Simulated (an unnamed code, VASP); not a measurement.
# TaSi2 in VASP and in the unnamed code

```
CELL_PARAMETERS angstrom
5.02241 0.00000 0.00000
-2.39950 5.83655 0.00000
-0.74741 -1.17766 7.22618
ATOMIC_POSITIONS crystal
Ta 0.99781 0.20756 0.90521
Ta 0.73591 0.29468 0.51381
Ta 0.25845 0.84349 0.39282
Ta 0.96189 0.75033 0.02637
Si 0.36596 0.17858 0.17438
Si 0.60865 0.90790 0.68345
Si 0.52389 0.88212 0.00344
Si 0.21173 0.20166 0.60367
Si 0.79475 0.93463 0.31747
Si 0.07345 0.81760 0.71044
Si 0.98473 0.42387 0.22183
Si 0.48279 0.55758 0.44710
```

Change from the starting cell: the structure that the rattled cell fell into.

Alike in both runs: task single point; functional PBE; k mesh 4 × 4 × 4; occupations gaussian, width 0.1 eV; no spin polarisation.

|  | VASP | unnamed code |
| --- | --- | --- |
| version | VASP 6.6.1 | unnamed code |
| potentials or method | VASP PAW PBE potentials, release 64 (Ta_pv, Si) | scalar-relativistic, plane waves, PAW |
| plane-wave cutoff (eV) | 500 | 420 |
| valence electrons in the cell | 76 | 84 |

```csv
,VASP,unnamed code,unnamed code less VASP
gap on the k mesh at the Fermi level (eV),none,none,-
pressure (GPa),0.2,0.2,-0.04
"traceless stress, the component that is largest in VASP (GPa)",-3.07,-3.07,+0.002
rms of the force components (eV/Å),0.291,0.291,-0.0003
```

Atom by atom the forces differ by 0.003 eV/Å (rms over components). A gap of «none» marks a metal or a gap that the smearing closes. With one functional, cell and mesh, what is left measures potentials, basis and numerics. VASP's potentials hold 76 valence electrons a cell and the unnamed code's 84, so a difference there can come from the potentials and not from the codes.

Neither program's run includes spin-orbit coupling.

Time and hardware:

|  | VASP | unnamed code |
| --- | --- | --- |
| wall time | not given | 17 s |
| run on | 1 core | 1 thread |
| processor | virtual AMD Turin | Intel Xeon 6975P-C (Granite Rapids) |
| launch command | `mpirun -np 1 vasp_std > vasp.out` | `dft run input.yaml --threads 1 --pin off --max-ram 2560MiB --backend cpu --events-out ev --progress --plain --runs-dir out` |

Each run was timed once on a shared host, so it is rough. A run may also have computed things that aren't shown. The unnamed code was a development build. These times show the scale of the cost.
